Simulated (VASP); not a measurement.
# Sb (R-3m) in VASP: notebook

Aim: see how the results for Sb move with the level of theory and the settings. Levels: PBEsol-based global hybrid with 25 % exact exchange, BLYP+D3(BJ). Tasks: relaxation of cell and atoms.

All numbers are computed with VASP 6.6.1; they aren't measurements. Logs are shortened: lines on timing, memory, paths and dates and some standing lists are left out, and cuts for length are marked.

## 1. The cell of the first run

The structure is trigonal, space group R-3m (No. 166). Conventional cell: a = 4.308 Å, b = 4.308 Å, c = 11.274 Å, α = 90.00°, β = 90.00°, γ = 120.00°. Within 3.8 Å of Sb (site symmetry 3m) lie 6 Sb at 2.91 to 3.35 Å.

## 2. Relaxation of cell and atoms, PBEsol-based global hybrid with 25 % exact exchange

Input file POSCAR:

```
Sb
1.0
    2.1542000000      1.2437279499      3.7580000000
   -2.1542000000      1.2437279499      3.7580000000
    0.0000000000     -2.4874558998      3.7580000000
Sb
2
Direct
    0.7665100000      0.7665100000      0.7665100000
    0.2334900000      0.2334900000      0.2334900000
```

Input file INCAR.step1:

```
PREC = Accurate
ENCUT = 500
EDIFF = 1E-5
ISMEAR = -1
SIGMA = 0.05
LREAL = F
LASPH = T
NELM = 120
ALGO = Normal
LWAVE = T
LCHARG = F
GGA = PE
NBANDS = 12
GGA_COMPAT = F
IBRION = 2
ISIF = 3
EDIFFG = -0.005
NELMIN = 4
NSW = 100
KPAR = 8
```

Input file INCAR.step2:

```
PREC = Accurate
ENCUT = 500
EDIFF = 1E-7
ISMEAR = -1
SIGMA = 0.05
LREAL = F
LASPH = T
NELM = 120
ALGO = Normal
ISIF = 3
LWAVE = F
LCHARG = F
GGA = PS
LHFCALC = T
AEXX = 0.25
PRECFOCK = Normal
IBRION = 2
NSW = 60
EDIFFG = -0.01
ISTART = 1
GGA_COMPAT = F
NELMIN = 4
KPAR = 8
```

Input file KPOINTS:

```
Automatic mesh
0
Gamma
  4 4 4
```

Potentials or basis: VASP PAW PBE potentials, release 64 (Sb).

Command:

```bash
> cat potpaw_PBE.64/Sb/POTCAR > POTCAR
> cp INCAR.step1 INCAR
> mpirun -np 8 vasp_std > vasp.out
> cp INCAR.step2 INCAR
> mpirun -np 8 vasp_std > vasp.out
```

OUTCAR:

```text
PREC = Accurate
   ENCUT = 500
   EDIFF = 1E-7
   ISMEAR = -1
   LREAL = F
   LASPH = T
   NELM = 120
   ISIF = 3
   GGA = PS
   LHFCALC = T
   AEXX = 0.25
   PRECFOCK = Normal
   IBRION = 2
   NSW = 60
   EDIFFG = -0.01
   ISTART = 1
   NELMIN = 4

 ion  position               nearest neighbor table
   1  0.767  0.767  0.767-   2 2.91   2 2.91   2 2.91   2 3.35   2 3.35   2 3.35
   2  0.233  0.233  0.233-   1 2.91   1 2.91   1 2.91   1 3.35   1 3.35   1 3.35

  LATTYP: Found a trigonal (rhomboedric) cell.
 ALAT       =     4.5066618304
 COS(alpha) =     0.5430253624

  Lattice vectors:

 A1 = (   2.1542000000,   1.2437279499,   3.7580000000)
 A2 = (  -2.1542000000,   1.2437279499,   3.7580000000)
 A3 = (   0.0000000000,  -2.4874558998,   3.7580000000)

Analysis of symmetry for initial positions (statically):
=====================================================================
 Subroutine PRICEL returns:
 Original cell was already a primitive cell.

 Routine SETGRP: Setting up the symmetry group for a
 trigonal (rhombohedral) supercell.

 Subroutine GETGRP returns: Found 12 space group operations
 (whereof 12 operations were pure point group operations)
 out of a pool of 12 trial point group operations.

The static configuration has the point symmetry D_3d.

Analysis of symmetry for dynamics (positions and initial velocities):
=====================================================================
 Subroutine PRICEL returns:
 Original cell was already a primitive cell.

 Routine SETGRP: Setting up the symmetry group for a
 trigonal (rhombohedral) supercell.

 Subroutine GETGRP returns: Found 12 space group operations
 (whereof 12 operations were pure point group operations)
 out of a pool of 12 trial point group operations.

The dynamic configuration has the point symmetry D_3d.

 Subroutine INISYM returns: Found 12 space group operations
 (whereof 12 operations are pure point group operations),
 and found     1 'primitive' translations

----------------------------------------------------------------------------------------

                                     Primitive cell

  volume of cell :      60.4115

  direct lattice vectors                    reciprocal lattice vectors
     2.154200000  1.243727950  3.758000000     0.232104726  0.134005726  0.088699663
    -2.154200000  1.243727950  3.758000000    -0.232104726  0.134005726  0.088699663
     0.000000000 -2.487455900  3.758000000     0.000000000 -0.268011452  0.088699663

  length of vectors
     4.506661830  4.506661830  4.506661830     0.282307932  0.282307932  0.282307932

  position of ions in fractional coordinates (direct lattice)
     0.766510000  0.766510000  0.766510000
     0.233490000  0.233490000  0.233490000

  ion indices of the primitive-cell ions
   primitive index   ion index
                 1           1
                 2           2

----------------------------------------------------------------------------------------

 KPOINTS: Automatic mesh

Automatic generation of k-mesh.
 Grid dimensions read from file:
 generate k-points for:    4    4    4

 Generating k-lattice:

  Cartesian coordinates                     Fractional coordinates (reciprocal lattice)
     0.058026181  0.033501431  0.022174916     0.250000000  0.000000000  0.000000000
    -0.058026181  0.033501431  0.022174916     0.000000000  0.250000000  0.000000000
     0.000000000 -0.067002863  0.022174916     0.000000000  0.000000000  0.250000000

  Length of vectors
     0.070576983  0.070576983  0.070576983

  Shift w.r.t. Gamma in fractional coordinates (k-lattice)
     0.000000000  0.000000000  0.000000000

 Subroutine IBZKPT returns following result:
 ===========================================

 Found     13 irreducible k-points:

 Following reciprocal coordinates:
            Coordinates               Weight
  0.000000  0.000000  0.000000      1.000000
  0.250000 -0.000000  0.000000      6.000000
  0.500000 -0.000000  0.000000      3.000000
  0.250000  0.250000  0.000000      6.000000
  0.500000  0.250000 -0.000000     12.000000
 -0.250000  0.250000  0.000000      6.000000
  0.500000  0.500000  0.000000      3.000000
  0.250000  0.250000  0.250000      2.000000
  0.500000  0.250000  0.250000      6.000000
 -0.250000  0.250000  0.250000      6.000000
  0.500000  0.500000  0.250000      6.000000
 -0.250000  0.500000  0.250000      6.000000
  0.500000  0.500000  0.500000      1.000000
   k-points           NKPTS =     13   k-points in BZ     NKDIM =     64   number of bands    NBANDS=      9
   number of dos      NEDOS =    301   number of ions     NIONS =      2
   total plane-waves  NPLWV =  46656
   dimension x,y,z NGX =    36 NGY =   36 NGZ =   36
   dimension x,y,z NGXF=    72 NGYF=   72 NGZF=   72
   ions per type =               2
   NGX,Y,Z   is equivalent  to a cutoff of  13.28, 13.28, 13.28 a.u.
   NGXF,Y,Z  is equivalent  to a cutoff of  26.56, 26.56, 26.56 a.u.
 SYSTEM =  unknown system
   PREC   = accura    normal or accurate (medium, high low for compatibility)
   ISTART =      1    job   : 0-new  1-cont  2-samecut
   ICHARG =      0    charge: 1-file 2-atom 10-const
   ISPIN  =      1    spin polarized calculation?
   LNONCOLLINEAR =      F non collinear calculations
   LSORBIT =      F    spin-orbit coupling
   LASPH  =      T    aspherical Exc in radial PAW
   ENCUT  =  500.0 eV  36.75 Ry    6.06 a.u.   8.22  8.22  8.22*2*pi/ulx,y,z
   NELM   =    120;   NELMIN=  4; NELMDL=  0     # of ELM steps
   EDIFF  = 0.1E-06   stopping-criterion for ELM
   LREAL  =      F    real-space projection
   EDIFFG = -.1E-01   stopping-criterion for IOM
   NSW    =     60    number of steps for IOM
   IBRION =      2    ionic relax: 0-MD 1-quasi-New 2-CG
   NFREE  =      1    steps in history (QN), initial steepest desc. (CG)
   ISIF   =      3    stress and relaxation
   ISYM   =      3    0-nonsym 1-usesym 2-fastsym
   POTIM  = 0.5000    time-step for ionic-motion
   TEBEG  =    0.0;   TEEND  =   0.0 temperature during run
   PSTRESS=    0.0 pullay stress
   NELECT =      10.0000    total number of electrons
   NUPDOWN=      -1.0000    fix difference up-down
   EMIN   =  10.00;   EMAX   =-10.00  energy-range for DOS
   EFERMI =   0.00;   METHOD = LEGACY
   ISMEAR =    -1;   SIGMA  =   0.05  broadening in eV -4-tet -1-fermi 0-gaus
   EFERMI_NEDOS =   21; number of points for ismear=-14 and -15
   IALGO  =     38    algorithm
   IMIX   =      1    mixing-type and parameters
     AMIX     =   0.40;   BMIX     =  1.00
     AMIX_MAG =   1.60;   BMIX_MAG =  1.00
  volume/ion in A,a.u.               =      30.21       203.84
  Fermi-wavevector in a.u.,A,eV,Ry     =   0.898880  1.698637 10.993305  0.807985
  Thomas-Fermi vector in A             =   2.021644
   LORBIT       =      0    0 simple, 1 ext, 2 COOP (PROOUT), +10 PAW based schemes
   GGA     = PS    functional components
   LHFCALC =     T    Hartree Fock is set to
   PRECFOCK=normal    Normal, Fast or Accurate (Low or Medium for compatibility)
   ENCUT4O =  -1.0   cutoff for four orbital integrals eV
   NKREDX  =     1    reduce k-point grid by
   NKREDY  =     1    reduce k-point grid by
   NKREDZ  =     1    reduce k-point grid by
   AEXX    =    0.2500 exact exchange contribution
   HFSCREEN=    0.0000 screening length (either q_TF or 0.3 A-1)
   HFSCREENC=   0.0000 screening length for correlation (either q_TF or 0.3 A-1)
   ENCUTFOCK=  -1.0 apply spherical cutoff to Coloumb kernel
   IVDW    =     0    specifies the selected vdW correction
   LEPSILON=     F    determine dielectric tensor
   LRPA    =     F    only Hartree local field effects (RPA)
 conjugate gradient relaxation of ions
 non-spin polarized calculation
  energy-cutoff  :      500.00
  volume of cell :       60.41
 maximum number of plane-waves:      1542
 NGX is ok and might be reduce to    36

--------------------------------------- Ionic step        1  -------------------------------------------

 number of electron      10.0000000 magnetization

 Free energy of the ion-electron system (eV)
  ---------------------------------------------------
  ext. energy  EPLUGINS =         0.00000000
  ---------------------------------------------------
  free energy    TOTEN  =       -11.95714056 eV

  energy without entropy =      -11.95713420  energy(sigma->0) =      -11.95713738

------------------------ aborting loop because EDIFF is reached ----------------------------------------

  FORCE on cell =-STRESS in cart. coord.  units (eV):
  Direction    XX          YY          ZZ          XY          YZ          ZX
  --------------------------------------------------------------------------------------
  -------------------------------------------------------------------------------------
  Total       -0.7067542     -0.7067542     -0.9130872      0.0000000     -0.0000000      0.0000000
  in kB      -18.7438819    -18.7438819    -24.2160554      0.0000000     -0.0000000      0.0000000
  external PRESSURE =     -20.5679397 kB  Pullay stress =       0.0000000 kB
[... 89 lines left out ...]
  FREE ENERGIE OF THE ION-ELECTRON SYSTEM (eV)
  ---------------------------------------------------
  free  energy   TOTEN  =       -11.9768811581 eV

  energy  without entropy=      -11.9768757698  energy(sigma->0) =      -11.97687846

[... ionic steps 4 to 8 ...]

--------------------------------------- Ionic step        9  -------------------------------------------

 number of electron      10.0000000 magnetization

------------------------ aborting loop because EDIFF is reached ----------------------------------------

  FORCE on cell =-STRESS in cart. coord.  units (eV):
  Direction    XX          YY          ZZ          XY          YZ          ZX
  --------------------------------------------------------------------------------------
  -------------------------------------------------------------------------------------
  Total        0.0600273      0.0600273      0.0352149     -0.0000000      0.0000000      0.0000000
  in kB        1.6268956      1.6268956      0.9544144     -0.0000000      0.0000000      0.0000000
  external PRESSURE =       1.4027352 kB  Pullay stress =       0.0000000 kB
[... 57 lines left out ...]
  energy  without entropy=      -11.9807078351  energy(sigma->0) =      -11.98071168

--------------------------------------- Ionic step       11  -------------------------------------------

 number of electron      10.0000000 magnetization

 Free energy of the ion-electron system (eV)
  ---------------------------------------------------
  ext. energy  EPLUGINS =         0.00000000
  ---------------------------------------------------
  free energy    TOTEN  =       -11.98073900 eV

  energy without entropy =      -11.98073117  energy(sigma->0) =      -11.98073509

 E-fermi :   7.0461     XC(G=0):  -7.7093

 val. band max:        6.5738204176   @ k =   0.5000  -0.0000   0.0000
 cond. band min:       7.5178509571   @ k =   0.5000  -0.0000   0.0000
 fundamental gap:      0.9440305395
 Fermi energy:         7.0460543223

 k-point     1 :       0.0000    0.0000    0.0000
  band No.  band energies     occupation
      1      -7.5676      2.00000
      2       1.8564      2.00000
      3       4.5965      2.00000
      4       4.6137      2.00000
      5       4.6137      2.00000
      6       9.7966      0.00000
      7      10.7532      0.00000
      8      10.7532      0.00000
      9      13.2366      0.00000
[... 171 lines left out ...]
  FREE ENERGIE OF THE ION-ELECTRON SYSTEM (eV)
  ---------------------------------------------------
  free  energy   TOTEN  =       -11.9807390030 eV

  energy  without entropy=      -11.9807311750  energy(sigma->0) =      -11.98073509

 reached required accuracy - stopping structural energy minimisation
```

Run time: 9.2 min. Hardware: 8 MPI ranks of Intel Xeon 6975P-C (Granite Rapids), shared host; peak memory 0.24 GiB.

Results:

```yaml
Free_energy: -11.9807 eV
Relaxed_volume: 29.62 Å³/atom
Relaxed_cell: a = 4.463 Å, b = 4.463 Å, c = 4.463 Å, α = 57.50°, β = 57.50°, γ = 57.50°
Space_group_after_relaxing_to_0.1_Å: R-3m (No. 166)
Energy_gained_by_relaxing: 11.8 meV/atom
Ionic_steps: 11
Pressure_after_relaxing: 0.0 GPa
Band_gap_on_the_k_mesh: 0.94 eV
```

Step by step:
```
step  energy change (eV)  largest force (eV/Å)  pressure (GPa)  volume (Å³)
   1              0.0000                0.4892           -2.06        60.41
   2             -0.0084                0.1327            2.43        57.08
   3             -0.0197                0.1498            0.37        58.48
   4             -0.0227                0.0765            0.17        58.81
   5             -0.0235                0.0119           -0.01        59.10
   6             -0.0235                0.0169            0.00        59.08
   7             -0.0235                0.0196            0.00        59.07
   8             -0.0235                0.0073            0.05        59.08
   9             -0.0235                0.0215            0.14        59.12
  10             -0.0236                0.0073            0.09        59.10
  11             -0.0236                0.0004           -0.03        59.24
```

Final structure:
```cif
data_structure
_symmetry_space_group_name_H-M 'P 1'
_symmetry_Int_Tables_number 1
_cell_length_a 4.4629
_cell_length_b 4.4629
_cell_length_c 4.4629
_cell_angle_alpha 57.497
_cell_angle_beta 57.497
_cell_angle_gamma 57.497
_cell_volume 59.24
loop_
_atom_site_label
_atom_site_type_symbol
_atom_site_fract_x
_atom_site_fract_y
_atom_site_fract_z
_atom_site_occupancy
Sb1 Sb 0.76922 0.76922 0.76922 1
Sb2 Sb 0.23078 0.23078 0.23078 1
```

Caveat: the k points lie up to 0.45 Å⁻¹ apart in the final cell; the PAW data sets were made with another functional, which shifts forces and pressure a little; spin-orbit coupling is left out, which moves the levels of the heavy elements.

## 3. Relaxation of cell and atoms, BLYP+D3(BJ), non-collinear spin, zero start, spin-orbit coupling

Input file INCAR:

```
PREC = Accurate
ENCUT = 600
EDIFF = 1E-7
ISMEAR = -1
SIGMA = 0.05
LREAL = F
LASPH = T
NELM = 150
ALGO = Normal
ISIF = 3
LWAVE = F
LCHARG = F
LNONCOLLINEAR = T
MAGMOM = 0 0 0 0 0 0
LORBIT = 11
LSORBIT = T
GGA_COMPAT = F
LORBMOM = T
GGA = B5
ALDAX = 1.0
AGGAX = 1.0
AGGAC = 1.0
ALDAC = 0.0
IVDW = 12
VDW_S6 = 1.0
VDW_S8 = 2.6996
VDW_A1 = 0.4298
VDW_A2 = 4.2359
IBRION = 2
NSW = 80
EDIFFG = -0.02
```

Input file KPOINTS:

```
Automatic mesh
0
Gamma
  6 6 6
```

POSCAR is that of step 2.

Potentials or basis: VASP PAW PBE potentials, release 64 (Sb).

Command:

```bash
> cat potpaw_PBE.64/Sb/POTCAR > POTCAR
> mpirun -np 1 vasp_ncl > vasp.out
```

It took 6.3 min on 1 thread of Intel Xeon Platinum 8259CL at 2.50GHz (Skylake/Cascade Lake), shared host; peak memory 0.42 GiB.

It converged, with:

| Quantity | Value |
| --- | --- |
| Free energy | -9.0619 eV |
| Relaxed volume | 30.75 Å³/atom |
| Relaxed cell | a = 4.522 Å, b = 4.522 Å, c = 4.522 Å, α = 57.41°, β = 57.41°, γ = 57.41° |
| Space group after relaxing (to 0.1 Å) | R-3m (No. 166) |
| Energy gained by relaxing | 2.3 meV/atom |
| Ionic steps | 6 |
| Pressure after relaxing | 0.0 GPa |
| Largest force after relaxing | 0.005 eV/Å |
| Net moment | 0.00 μB per cell |
| Valence electrons inside the program's atomic spheres | Sb 2.44 |
| Dispersion energy per atom | -1.090 eV |

Forces in eV/Å, atoms in the order of the input:
```
Sb   0.000  0.000 -0.005
Sb   0.000  0.000  0.005
```

Step by step:
```
step  energy change (eV)  largest force (eV/Å)  pressure (GPa)  volume (Å³)
   1              0.0000                0.1281            1.14        60.41
   2             -0.0023                0.0836           -0.78        62.32
   3             -0.0045                0.0004           -0.02        61.52
   4             -0.0045                0.0020           -0.04        61.54
   5             -0.0046                0.0010           -0.04        61.52
   6             -0.0046                0.0054           -0.03        61.50
```

Final structure:
```xyz
2
Lattice="2.1720 1.2540 3.7630 -2.1720 1.2540 3.7630 0.0000 -2.5081 3.7630" Properties=species:S:1:pos:R:3 pbc="T T T"
Sb    0.0000    0.0000    8.6492
Sb    0.0000    0.0000    2.6397
```

Moments on the atoms (μB; x, y, z):
```
Sb  0.00 0.00 0.00
Sb  0.00 0.00 0.00
```

Caveat: the dispersion term is far too large for a dense solid, which distorts pressure and volume; the PAW data sets were made with another functional, which shifts forces and pressure a little. Zero-point motion and thermal expansion aren't in these numbers.
